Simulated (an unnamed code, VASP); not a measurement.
# Te in VASP and in the unnamed code

```
Te
1.0
     2.51709    0.00000    0.00000
    -1.25854    2.17986    0.00000
     0.00000    0.00000   24.73194
Te
4
Direct
  0.00000 0.00000 0.57047
  0.00000 0.00000 0.42953
  0.33333 0.66667 0.42952
  0.66667 0.33333 0.57048
```

Alike in both runs: task relaxation of cell and atoms; functional PBE; k mesh 6 × 6 × 1; occupations gaussian, width 0.1 eV; no spin polarisation.

```csv
,VASP,unnamed code
version,VASP 6.6.1,unnamed code
potentials or method,"VASP PAW PBE potentials, release 64 (Te), cutoff 600 eV","scalar-relativistic, plane waves, PAW"
valence electrons in the cell,24,64
```

|  | VASP | unnamed code | unnamed code less VASP |
| --- | --- | --- | --- |
| gap on the k mesh at the Fermi level, each at its own relaxed structure (eV) | none | none | - |
| relaxed volume (Å³/atom) | 129.15 | 56.76 | -72.393 |
| relaxed cell length with the largest relative difference (Å) | 4.936 | 3.304 | -1.6321 |

A gap of «none» marks a metal or a gap that the smearing closes. One of these differences is far larger than is usual between the two programs; its cause wasn't traced. VASP's potentials hold 24 valence electrons a cell and the unnamed code's 64, so a difference there can come from the potentials and not from the codes.

The k mesh is coarse, so the values compare programs but aren't converged. Spin-orbit coupling is off throughout. Noted on VASP's run: the volume moved by over 15 %.

Run times:

- unnamed code: 191 s of wall time on 1 thread of an Intel Xeon at 2.5 GHz (Skylake/Cascade Lake), started by `dft run input.yaml --threads 1 --pin off --max-ram 2560MiB --backend cpu --events-out ev --progress --plain --runs-dir out`.

Each run was timed once on a shared host, so it is rough. The unnamed code's time covers its whole relaxation, of 26 steps. The unnamed code was a development build.
